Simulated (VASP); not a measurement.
# MgGa6N8 (a cell with a defect) in VASP: single point with LDA

Aim: the single point of MgGa6N8 (a cell with a defect) with LDA.

All numbers are computed with VASP 6.6.1; they aren't measurements. Logs are shortened: lines on timing, memory, paths and dates and some standing lists are left out, and cuts for length are marked.

### Step 1. The cell of the first run

The cell holds a defect, 15 atoms: a = 6.378 Å, b = 5.523 Å, c = 5.192 Å, α = 90.00°, β = 90.00°, γ = 90.00°.

### Step 2. Single point, LDA

INCAR reads:

```
SYSTEM = MgGa6N8
PREC     = Accurate       ! precision mode
ENCUT    = 620            ! plane-wave cutoff, eV
EDIFF    = 1E-6           ! SCF threshold, eV
ISMEAR   = -1             ! smearing method
SIGMA    = 0.05           ! smearing width, eV
LREAL    = Auto         
LASPH    = .True.         ! aspherical terms in the spheres
NELM     = 120            ! most SCF steps
ALGO     = Normal         ! electronic algorithm
ISIF     = 2              ! what is computed and relaxed
LWAVE    = .False.        ! write WAVECAR
LCHARG   = .True.         ! write CHGCAR
LELF     = .True.         ! ELF
LVHAR    = .True.       
NBANDS   = 77             ! bands
GGA_COMPAT= .False.
```

KPOINTS reads:

```
Automatic mesh
0
Gamma
  2 2 2
  0 0 0
```

POSCAR reads:

```
MgGa6N8
1.0
   -3.1889300000     -5.5233890000      0.0000000000
    4.7833960000     -2.7616950000      0.0000000000
    0.0000000000      0.0000000000      5.1923570000
Ga N Mg
6 8 1
Direct
    0.4921734886      0.6773097252      0.5047682421
    0.2474386277      0.1249860209      0.5379341680
    0.2506941866      0.8347628255      0.9971367701
   -0.0024094968      0.6720188469      0.5045981537
    0.0063265676      0.3337826296      0.9906927633
    0.7531568669      0.8268044432      1.0017811068
    0.4981523509      0.6904123064      0.8626493822
    0.3489135292      0.3960869705      0.3406256878
    0.2473640577      0.1607836916      0.8793043784
    0.2428462204      0.8441019818      0.3660411154
    0.0059288011      0.6643462308      0.8679013384
    0.1389192568      0.3952967152      0.3366927260
    0.7666617009      0.1602256660      0.9728624475
    0.7454942512      0.7073985012      0.3428420820
    0.5083400812      0.3450159653      0.9950864282
```

Potentials or basis: VASP PAW LDA potentials, release 64 (Ga_d, N, Mg_sv).

On the command line:

```bash
$ cat potpaw_LDA.64/Ga_d/POTCAR potpaw_LDA.64/N/POTCAR potpaw_LDA.64/Mg_sv/POTCAR > POTCAR
$ mpirun -np 1 vasp_std > vasp.out
```

OUTCAR:

```text
SYSTEM = MgGa6N8
   PREC = Accurate
   ENCUT = 620
   EDIFF = 1E-6
   ISMEAR = -1
   LREAL = Auto
   LASPH = .True.
   NELM = 120
   ISIF = 2

 ion  position               nearest neighbor table
   1  0.492  0.677  0.505-  14 1.83   7 1.86  10 1.97   8 1.99
   2  0.247  0.125  0.538-   9 1.78  10 1.79   8 1.93  12 1.95   3 2.87
   3  0.251  0.835  0.997-   7 1.90   9 1.90  10 1.92  11 1.94   2 2.87
   4  0.998  0.672  0.505-  14 1.82  11 1.89  10 1.97  12 1.98
   5  0.006  0.334  0.991-  13 1.81   9 1.90  11 1.93  12 2.01
   6  0.753  0.827  0.002-  13 1.85  14 1.89   7 1.93  11 1.97
   7  0.498  0.690  0.863-   1 1.86   3 1.90   6 1.93  15 2.03
   8  0.349  0.396  0.341-  12 1.34   2 1.93   1 1.99
   9  0.247  0.161  0.879-   2 1.78   5 1.90   3 1.90
  10  0.243  0.844  0.366-   2 1.79   3 1.92   4 1.97   1 1.97
  11  0.006  0.664  0.868-   4 1.89   5 1.93   3 1.94   6 1.97
  12  0.139  0.395  0.337-   8 1.34   2 1.95   4 1.98   5 2.01
  13  0.767  0.160  0.973-   5 1.81   6 1.85  15 1.94
  14  0.745  0.707  0.343-   4 1.82   1 1.83   6 1.89
  15  0.508  0.345  0.995-  13 1.94   7 2.03

  LATTYP: Found a simple orthorhombic cell.
 ALAT       =     5.1923570000
 B/A-ratio  =     1.0637538891
 C/A-ratio  =     1.2283169645

  Lattice vectors:

 A1 = (   0.0000000000,   0.0000000000,  -5.1923570000)
 A2 = (   4.7833960000,  -2.7616950000,   0.0000000000)
 A3 = (  -3.1889300000,  -5.5233890000,   0.0000000000)

Analysis of symmetry for initial positions (statically):
=====================================================================
 Subroutine PRICEL returns:
 Original cell was already a primitive cell.

 Routine SETGRP: Setting up the symmetry group for a
 simple orthorhombic supercell.

 Subroutine GETGRP returns: Found  1 space group operations
 (whereof  1 operations were pure point group operations)
 out of a pool of  8 trial point group operations.

The static configuration has the point symmetry C_1 .

Analysis of symmetry for dynamics (positions and initial velocities):
=====================================================================
 Subroutine PRICEL returns:
 Original cell was already a primitive cell.

 Routine SETGRP: Setting up the symmetry group for a
 simple orthorhombic supercell.

[... 124 lines left out ...]
   NELECT =     128.0000    total number of electrons
   NUPDOWN=      -1.0000    fix difference up-down
   EMIN   =  10.00;   EMAX   =-10.00  energy-range for DOS
   EFERMI =   0.00;   METHOD = LEGACY
   ISMEAR =    -1;   SIGMA  =   0.05  broadening in eV -4-tet -1-fermi 0-gaus
   EFERMI_NEDOS =   21; number of points for ismear=-14 and -15
   IALGO  =     38    algorithm
   IMIX   =      4    mixing-type and parameters
     AMIX     =   0.40;   BMIX     =  1.00
     AMIX_MAG =   1.60;   BMIX_MAG =  1.00
  volume/ion in A,a.u.               =      12.19        82.29
  Fermi-wavevector in a.u.,A,eV,Ry     =   1.453438  2.746599 28.742049  2.112481
  Thomas-Fermi vector in A             =   2.570704
   LORBIT       =      0    0 simple, 1 ext, 2 COOP (PROOUT), +10 PAW based schemes
   GGA     = CA    functional components
   LHFCALC =     F    Hartree Fock is set to
   AEXX    =    0.0000 exact exchange contribution
   IVDW    =     0    specifies the selected vdW correction
   LEPSILON=     F    determine dielectric tensor
   LRPA    =     F    only Hartree local field effects (RPA)
 non-spin polarized calculation
  energy-cutoff  :      620.00
  volume of cell :      182.91
 maximum number of plane-waves:      6434
 NGX is ok and might be reduce to    54
   NGX = 25   NGY = 23   NGZ = 21

 number of electron     128.0000004 magnetization

 Free energy of the ion-electron system (eV)
  ---------------------------------------------------
  ext. energy  EPLUGINS =         0.00000000
  ---------------------------------------------------
  free energy    TOTEN  =       -98.90474963 eV

  energy without entropy =      -98.85219610  energy(sigma->0) =      -98.87847287

 E-fermi :   3.9891     XC(G=0): -11.2499

 val. band max:        3.9509123376   @ k =   0.0000   0.0000   0.5000
 cond. band min:       4.0288621579   @ k =   0.0000   0.5000   0.5000
 fundamental gap:      0.0779498203
 Fermi energy:         3.9891139217

 k-point     1 :       0.0000    0.0000    0.0000
  band No.  band energies     occupation
      1     -68.1539      2.00000
      2     -35.7100      2.00000
      3     -35.6578      2.00000
      4     -35.6207      2.00000
      5     -16.4195      2.00000
      6     -12.2070      2.00000
[... 621 lines left out ...]
     75      11.5066      0.00000
     76      11.5669      0.00000
 [bands above 76 left out]

------------------------ aborting loop because EDIFF is reached ----------------------------------------

  FORCE on cell =-STRESS in cart. coord.  units (eV):
  Direction    XX          YY          ZZ          XY          YZ          ZX
  --------------------------------------------------------------------------------------
  -------------------------------------------------------------------------------------
  Total       10.6352052      3.3912583      8.3932257     -3.7570353      1.4232883     -0.4245739
  in kB       93.1560810     29.7047712     73.5180936    -32.9086915     12.4668929     -3.7189350
  external PRESSURE =      65.4596486 kB  Pullay stress =       0.0000000 kB

 VOLUME and BASIS-vectors are now :
 -----------------------------------------------------------------------------
  energy-cutoff  :      620.00
  volume of cell :      182.91
      direct lattice vectors                 reciprocal lattice vectors
    -3.188930000 -5.523389000  0.000000000    -0.078396200 -0.135786200  0.000000000
     4.783396000 -2.761695000  0.000000000     0.156792372 -0.090524115  0.000000000
     0.000000000  0.000000000  5.192357000     0.000000000  0.000000000  0.192590764

 POSITION                                       TOTAL-FORCE (eV/Angst)
 -----------------------------------------------------------------------------------
      1.67033     -4.58899      2.62094        -0.014130      0.024868     -0.005174
     -0.19121     -1.71187      2.79315        -0.012589     -0.001902      0.011359
      3.19355     -3.69004      5.17749        -0.000330      0.009423      0.007277
      0.03329     -7.36599      2.62005        -0.014121     -0.008318      0.001084
      1.57644     -0.95675      5.14403         0.016850     -0.018522      0.018739
      1.55317     -6.44336      0.00925        -0.016068      0.010090     -0.013823
      1.71394     -4.65820      4.47918        -0.008133     -0.001454      0.009605
      0.78198     -3.02106      1.76865        -0.117905     -0.266916     -0.014009
     -0.01973     -1.81032      4.56566         0.025656     -0.028280      0.059221
      3.26325     -3.67249      1.90062        -0.034711      0.023750     -0.040469
      3.15892     -1.86747      4.50645         0.008975     -0.001272      0.011447
      1.44786     -1.85899      1.74823         0.147225      0.228575     -0.025183
     -1.67841     -4.67707      5.05145        -0.003642      0.026077     -0.009724
      1.00644     -6.07127      1.78016         0.003821      0.001453     -0.013421
      0.02929     -3.76059      5.16684         0.019105      0.002427      0.003071
 -----------------------------------------------------------------------------------
    total drift:                                0.001482     -0.000861      0.001662

  FREE ENERGIE OF THE ION-ELECTRON SYSTEM (eV)
  ---------------------------------------------------
  free  energy   TOTEN  =       -98.9047496297 eV

  energy  without entropy=      -98.8521961021  energy(sigma->0) =      -98.87847287
```

It took 7 min on 1 thread of Intel Xeon Platinum 8259CL at 2.50GHz (Skylake/Cascade Lake), shared host; peak memory 0.31 GiB.

What came out:

| Property | Result |
| --- | --- |
| Free energy | -98.9047 eV |
| Pressure | 6.5 GPa |
| Largest force | 0.292 eV/Å |
| Band gap on the k mesh | zero (bands 64 and 65 overlap by 0.19 eV) |

Forces in eV/Å, atoms in the order of the input:
```
Ga  -0.014  0.025 -0.005
Ga  -0.013 -0.002  0.011
Ga   0.000  0.009  0.007
Ga  -0.014 -0.008  0.001
Ga   0.017 -0.019  0.019
Ga  -0.016  0.010 -0.014
N   -0.008 -0.001  0.010
N   -0.118 -0.267 -0.014
N    0.026 -0.028  0.059
N   -0.035  0.024 -0.040
N    0.009 -0.001  0.011
N    0.147  0.229 -0.025
N   -0.004  0.026 -0.010
N    0.004  0.001 -0.013
Mg   0.019  0.002  0.003
```

Stress tensor (GPa, compression positive):
```
 9.32 -3.29 -0.37
-3.29  2.97  1.25
-0.37  1.25  7.35
```

Caveat: the k points lie up to 0.61 Å⁻¹ apart.

The gap in the log of VASP goes by the Fermi energy; the results here count the filled bands.